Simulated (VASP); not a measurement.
# YAl7N8 (Fmm2) in VASP: a series of runs

The runs below take YAl7N8 through single point, with PBE.

Program: VASP 6.6.1. These are calculated values, not measurements. Logs are shortened: lines on timing, memory, paths and dates and some standing lists are left out, and cuts for length are marked.

## (1) The cell of the first run

The structure is orthorhombic, space group Fmm2 (No. 42). Conventional cell: a = 6.823 Å, b = 8.567 Å, c = 11.936 Å, α = 90.00°, β = 90.00°, γ = 90.00°. Within 2.8 Å of Y (site symmetry mm2) lie 5 N at 2.14 to 2.28 Å. Al (site symmetry m) has 5 N at 1.86 to 2.14 Å within 2.5 Å. Al (site symmetry mm2) has 5 N at 1.90 to 2.07 Å within 2.5 Å. Within 2.6 Å of Al (site symmetry 2) lie 5 N at 1.94 to 2.15 Å. Al (site symmetry m) has 5 N at 1.95 to 2.23 Å within 2.6 Å. N (site symmetry m) has 4 Al at 2.01 to 2.02 Å and 1 Y at 2.28 Å and 3 N at 2.79 to 2.84 Å within 2.9 Å. Within 2.6 Å of N (site symmetry 2) lie 5 Al at 1.94 to 2.14 Å. N (site symmetry m) has 4 Al at 1.87 to 2.15 Å and 1 Y at 2.16 Å within 2.5 Å.

## (2) Single point, PBE

File INCAR:

```
ALGO = Normal
EDIFF = 1E-6
ENCUT = 600
GGA = PE
GGA_COMPAT = F
ISIF = 2
ISMEAR = 0
LASPH = T
LCHARG = F
LREAL = F
LWAVE = F
NBANDS = 50
NELM = 120
PREC = Accurate
SIGMA = 0.1
```

File KPOINTS:

```
k-points
0
Gamma
  4 4 4
```

File POSCAR:

```
YAl7N8
1.0
    3.4115959149      0.0000000000      4.2833865420
    3.4115959149      0.0000000000     -4.2833865420
   -3.4115959149      5.9681638161      0.0000000000
Y Al N
1 7 8
Direct
    0.1700451954      0.1700451954      0.3400903908
    0.1728030895      0.1728030895      0.8352202464
    0.6626097878      0.6626097878      0.3252195757
    0.6624171569      0.6624171569      0.8352202464
    0.0785950753      0.5785950753      0.1571901506
    0.5785950753      0.0785950753      0.1571901506
    0.0775796451      0.5965762727      0.6741559178
    0.5965762727      0.0775796451      0.6741559178
    0.4334569589      0.9023382026      0.3357951615
    0.9023382026      0.4334569589      0.3357951615
    0.4157452761      0.9157452761      0.8314905521
    0.9157452761      0.4157452761      0.8314905521
    0.3425444530      0.3425444530      0.1479748434
    0.3493810865      0.3493810865      0.6987621730
    0.8054303904      0.8054303904      0.1479748434
    0.8361370585      0.8361370585      0.6722741169
```

Potentials or basis: VASP PAW PBE potentials, release 64 (Y_sv, Al, N).

Run with:

```bash
> cat potpaw_PBE.64/Y_sv/POTCAR potpaw_PBE.64/Al/POTCAR potpaw_PBE.64/N/POTCAR > POTCAR
> mpirun -np 1 vasp_std > vasp.out
```

OUTCAR:

```text
EDIFF = 1E-6
   ENCUT = 600
   GGA = PE
   ISIF = 2
   ISMEAR = 0
   LASPH = T
   LREAL = F
   NELM = 120
   PREC = Accurate

 ion  position               nearest neighbor table
   1  0.170  0.170  0.340-  14 2.14  13 2.16  15 2.16  10 2.28   9 2.28   6 2.95   5 2.95   5 2.95
                             6 2.95   8 2.99   7 2.99   4 3.39   2 3.39   3 3.41   3 3.41   2 3.48
   2  0.173  0.173  0.835-  14 1.86  13 1.87  16 1.99  12 2.14  11 2.14   7 2.86   8 2.86   6 2.88
                             5 2.88   8 2.94   7 2.94   4 3.34   1 3.39   1 3.48
   3  0.663  0.663  0.325-  13 1.90  15 1.90   9 2.01  10 2.01  16 2.07   6 2.92   5 2.92   6 2.92
                             5 2.92   8 2.93   7 2.93   1 3.41   1 3.41
   4  0.662  0.662  0.835-  14 1.86  15 1.87  16 1.99  12 2.14  11 2.14   8 2.86   7 2.86   6 2.88
                             5 2.88   8 2.94   7 2.94   2 3.34   1 3.39   1 3.48
   5  0.079  0.579  0.157-  12 1.94   9 2.02  10 2.02  13 2.15  15 2.15   4 2.88   2 2.88   3 2.92
                             3 2.92   1 2.95   1 2.95   7 3.35   8 3.35
   6  0.579  0.079  0.157-  11 1.94  10 2.02   9 2.02  13 2.15  15 2.15   4 2.88   2 2.88   3 2.92
                             3 2.92   1 2.95   1 2.95   8 3.35   7 3.35
   7  0.078  0.597  0.674-  12 1.95  11 1.95  10 2.02  16 2.06  14 2.23   2 2.86   4 2.86   3 2.93
                             2 2.94   4 2.94   1 2.99   5 3.35   6 3.35
   8  0.597  0.078  0.674-  11 1.95  12 1.95   9 2.02  16 2.06  14 2.23   2 2.86   4 2.86   3 2.93
                             2 2.94   4 2.94   1 2.99   6 3.35   5 3.35
   9  0.433  0.902  0.336-   3 2.01   5 2.02   6 2.02   8 2.02   1 2.28
  10  0.902  0.433  0.336-   3 2.01   6 2.02   5 2.02   7 2.02   1 2.28
  11  0.416  0.916  0.831-   6 1.94   8 1.95   7 1.95   2 2.14   4 2.14
  12  0.916  0.416  0.831-   5 1.94   7 1.95   8 1.95   2 2.14   4 2.14
  13  0.343  0.343  0.148-   2 1.87   3 1.90   5 2.15   6 2.15   1 2.16
  14  0.349  0.349  0.699-   4 1.86   2 1.86   1 2.14   7 2.23   8 2.23
  15  0.805  0.805  0.148-   4 1.87   3 1.90   5 2.15   6 2.15   1 2.16
  16  0.836  0.836  0.672-   2 1.99   4 1.99   7 2.06   8 2.06   3 2.07

  LATTYP: Found a face centered orthorhombic cell.
 ALAT       =     6.8231918298
 B/A-ratio  =     1.2555374812
 C/A-ratio  =     1.7493759416

  Lattice vectors:

 A1 = (   0.0000000000,   5.9681638161,  -4.2833865420)
 A2 = (   3.4115959149,   5.9681638161,   0.0000000000)
 A3 = (   3.4115959149,   0.0000000000,  -4.2833865420)

Analysis of symmetry for initial positions (statically):
=====================================================================
 Subroutine PRICEL returns:
 Original cell was already a primitive cell.

 Routine SETGRP: Setting up the symmetry group for a
 face centered orthorhombic supercell.

 Subroutine GETGRP returns: Found  4 space group operations
 (whereof  4 operations were pure point group operations)
 out of a pool of  8 trial point group operations.

The static configuration has the point symmetry C_2v.

[... 149 lines left out ...]
   EFERMI_NEDOS =   21; number of points for ismear=-14 and -15
   IALGO  =     38    algorithm
   IMIX   =      4    mixing-type and parameters
     AMIX     =   0.40;   BMIX     =  1.00
     AMIX_MAG =   1.60;   BMIX_MAG =  1.00
  volume/ion in A,a.u.               =      10.90        73.57
  Fermi-wavevector in a.u.,A,eV,Ry     =   1.218935  2.303453 20.215563  1.485802
  Thomas-Fermi vector in A             =   2.354204
   LORBIT       =      0    0 simple, 1 ext, 2 COOP (PROOUT), +10 PAW based schemes
   GGA     = PE    functional components
   LHFCALC =     F    Hartree Fock is set to
   AEXX    =    0.0000 exact exchange contribution
   IVDW    =     0    specifies the selected vdW correction
   LEPSILON=     F    determine dielectric tensor
   LRPA    =     F    only Hartree local field effects (RPA)
 non-spin polarized calculation
 Gauss-broadening in eV      SIGMA  =   0.10
  energy-cutoff  :      600.00
  volume of cell :      174.43
 maximum number of plane-waves:      5849
 NGX is ok and might be reduce to    48

 number of electron      71.9999997 magnetization

 Free energy of the ion-electron system (eV)
  ---------------------------------------------------
  ext. energy  EPLUGINS =         0.00000000
  ---------------------------------------------------
  free energy    TOTEN  =      -118.73945870 eV

  energy without entropy =     -118.73945870  energy(sigma->0) =     -118.73945870

 E-fermi :   7.4372     XC(G=0): -10.9796

 val. band max:        6.8600132356   @ k =   0.0000   0.0000   0.0000
 cond. band min:       9.3368902345   @ k =   0.0000   0.0000   0.0000
 fundamental gap:      2.4768769989
 Fermi energy:         7.4372431853

 k-point     1 :       0.0000    0.0000    0.0000
  band No.  band energies     occupation
      1     -33.2450      2.00000
      2     -13.8336      2.00000
      3     -13.8261      2.00000
      4     -13.8138      2.00000
      5      -9.1457      2.00000
      6      -7.4697      2.00000
[... 907 lines left out ...]
     47      14.5438      0.00000
     48      14.7539      0.00000
 [bands above 48 left out]

------------------------ aborting loop because EDIFF is reached ----------------------------------------

  FORCE on cell =-STRESS in cart. coord.  units (eV):
  Direction    XX          YY          ZZ          XY          YZ          ZX
  --------------------------------------------------------------------------------------
  -------------------------------------------------------------------------------------
  Total       -0.5589627     -0.5581283     -0.3555547      0.0000000      0.0000000      0.0000000
  in kB       -5.1342593     -5.1265956     -3.2658888      0.0000000      0.0000000      0.0000000
  external PRESSURE =      -4.5089145 kB  Pullay stress =       0.0000000 kB

 VOLUME and BASIS-vectors are now :
 -----------------------------------------------------------------------------
  energy-cutoff  :      600.00
  volume of cell :      174.43
      direct lattice vectors                 reciprocal lattice vectors
     3.411595915  0.000000000  4.283386542     0.146558975  0.083777861  0.116730067
     3.411595915  0.000000000 -4.283386542     0.146558975  0.083777861 -0.116730067
    -3.411595915  5.968163816  0.000000000     0.000000000  0.167555722  0.000000000

 POSITION                                       TOTAL-FORCE (eV/Angst)
 -----------------------------------------------------------------------------------
      0.00000      2.02972      0.00000        -0.000000     -0.026491     -0.000000
     -1.67037      4.98473      0.00000        -0.011052     -0.005580     -0.000000
      3.41160      1.94096      0.00000        -0.000000      0.008573     -0.000000
      1.67037      4.98473      0.00000         0.011052     -0.005580     -0.000000
      1.70580      0.93814     -2.14169         0.000000      0.002263     -0.000000
      1.70580      0.93814      2.14169         0.000000      0.002263     -0.000000
[... 8 lines left out ...]
      4.99078      0.88314      0.00000         0.013120      0.014705     -0.000000
      3.41160      4.01224      0.00000         0.000000     -0.008629     -0.000000
 -----------------------------------------------------------------------------------
    total drift:                               -0.000015     -0.000274     -0.000000

  FREE ENERGIE OF THE ION-ELECTRON SYSTEM (eV)
  ---------------------------------------------------
  free  energy   TOTEN  =      -118.7394586984 eV

  energy  without entropy=     -118.7394586984  energy(sigma->0) =     -118.73945870
```

stdout:

```text
POSCAR found type information on POSCAR Y AlN
 POSCAR found :  3 types and      16 ions
 scaLAPACK will be used
 LDA part: xc-table for (Slater+PW92), standard interpolation
 POSCAR, INCAR and KPOINTS ok, starting setup
 FFT: planning ... GRIDC
 FFT: planning ... GRID_SOFT
 FFT: planning ... GRID
 WAVECAR not read
 entering main loop
```

Run time: 10 min. Hardware: 1 thread of Oxide Virtual Turin-like, shared host; peak memory 0.42 GiB.

Results:

* Free energy: -118.7395 eV
* Pressure: -0.5 GPa
* Largest force: 0.026 eV/Å
* Band gap on the k mesh: 2.48 eV

Forces in eV/Å, atoms in the order of the input:
```
Y    0.000 -0.026  0.000
Al  -0.011 -0.006  0.000
Al   0.000  0.009  0.000
Al   0.011 -0.006  0.000
Al   0.000  0.002  0.000
Al   0.000  0.002  0.000
Al   0.000 -0.005  0.011
Al   0.000 -0.005 -0.011
N    0.000 -0.006  0.023
N    0.000 -0.006 -0.023
N    0.000  0.002  0.000
N    0.000  0.002  0.000
N   -0.013  0.015  0.000
N    0.000  0.021  0.000
N    0.013  0.015  0.000
N    0.000 -0.009  0.000
```

Levels at points of the mesh, in eV from the valence-band top:
```
           k point  band 32  band 33  band 34  band 35  band 36  band 37  band 38  band 39  band 40  band 41
(0.00, 0.00, 0.00)    -1.41    -1.40    -1.36    -0.90     0.00     2.48     3.39     4.14     4.22     4.24
(0.50, 0.00, 0.00)    -1.45    -1.16    -0.98    -0.92    -0.73     3.73     4.21     4.49     4.64     4.73
(0.50, 0.50, 0.00)    -1.92    -1.67    -1.44    -1.36    -0.87     3.39     3.83     4.21     4.45     4.62
(0.00, 0.00, 0.50)    -1.10    -1.03    -0.97    -0.93    -0.70     3.85     4.38     4.77     4.83     4.90
(0.50, 0.50, 0.50)    -1.84    -1.77    -1.57    -1.21    -1.13     3.89     3.97     4.01     4.59     4.74
```

## (3) Single point, PBE

INCAR, as its differences from that of step 2:

```diff
@@ -8,4 +8,6 @@
 LASPH = T
-LCHARG = F
+LCHARG = T
+LELF = T
 LREAL = F
+LVHAR = T
 LWAVE = F
@@ -14,2 +16,2 @@
 PREC = Accurate
-SIGMA = 0.1
+SIGMA = 0.02
```

File KPOINTS:

```
k-points
0
Gamma
  6 6 6
```

File POSCAR:

```
YAl7N8
1.0
    3.4110329206      0.0000000000      4.2839417384
    3.4110329206      0.0000000000     -4.2839417384
   -3.4110329206      5.9653887948      0.0000000000
Y Al N
1 7 8
Direct
    0.1699989244      0.1699989244      0.3399978489
    0.1725901595      0.1725901595      0.8351770866
    0.6626777635      0.6626777635      0.3253555271
    0.6625869271      0.6625869271      0.8351770866
    0.0785981734      0.5785981734      0.1571963468
    0.5785981734      0.0785981734      0.1571963468
    0.0777486018      0.5963820015      0.6741306033
    0.5963820015      0.0777486018      0.6741306033
    0.4335297848      0.9021439240      0.3356737088
    0.9021439240      0.4335297848      0.3356737088
    0.4157452565      0.9157452565      0.8314905130
    0.9157452565      0.4157452565      0.8314905130
    0.3425148856      0.3425148856      0.1480672570
    0.3495230903      0.3495230903      0.6990461807
    0.8055523715      0.8055523715      0.1480672570
    0.8360647061      0.8360647061      0.6721294121
```

Potentials or basis: VASP PAW PBE potentials, release 64 (Y_sv, Al, N).

Run with:

```bash
> cat potpaw_PBE.64/Y_sv/POTCAR potpaw_PBE.64/Al/POTCAR potpaw_PBE.64/N/POTCAR > POTCAR
> mpirun -np 1 vasp_std > vasp.out
```

Run time: 24 min. Hardware: 1 thread of Oxide Virtual Turin-like, shared host; peak memory 0.6 GiB.

It converged, with:

- Free energy: -118.7405 eV
- Pressure: -0.4 GPa
- Largest force: 0.008 eV/Å
- Band gap on the k mesh: 2.48 eV

Forces in eV/Å, atoms in the order of the input:
```
Y    0.000 -0.003  0.000
Al  -0.002  0.000  0.000
Al   0.000  0.000  0.000
Al   0.002  0.000  0.000
Al   0.000  0.004  0.000
Al   0.000  0.004  0.000
Al   0.000 -0.003  0.004
Al   0.000 -0.003 -0.004
N    0.000  0.003 -0.007
N    0.000  0.003  0.007
N    0.000 -0.003  0.000
N    0.000 -0.003  0.000
N   -0.006  0.004  0.000
N    0.000 -0.008  0.000
N    0.006  0.004  0.000
N    0.000  0.001  0.000
```

Stress tensor (GPa, compression positive):
```
-0.39  0.00  0.00
 0.00 -0.40  0.00
 0.00  0.00 -0.31
```

Levels at points of the mesh, in eV from the valence-band top:
| k point | band 33 | band 34 | band 35 | band 36 | band 37 | band 38 | band 39 | band 40 |
| --- | --- | --- | --- | --- | --- | --- | --- | --- |
| (0.00, 0.00, 0.00) | -1.41 | -1.36 | -0.90 | 0.00 | 2.48 | 3.39 | 4.14 | 4.22 |
| (0.50, 0.00, 0.00) | -1.16 | -0.98 | -0.93 | -0.73 | 3.72 | 4.21 | 4.49 | 4.64 |
| (0.50, 0.50, 0.00) | -1.67 | -1.44 | -1.36 | -0.87 | 3.39 | 3.83 | 4.20 | 4.45 |
| (0.00, 0.00, 0.50) | -1.03 | -0.97 | -0.93 | -0.70 | 3.85 | 4.38 | 4.77 | 4.83 |
| (0.50, 0.50, 0.50) | -1.78 | -1.57 | -1.21 | -1.13 | 3.89 | 3.98 | 4.01 | 4.59 |

A k mesh can miss the band edges.
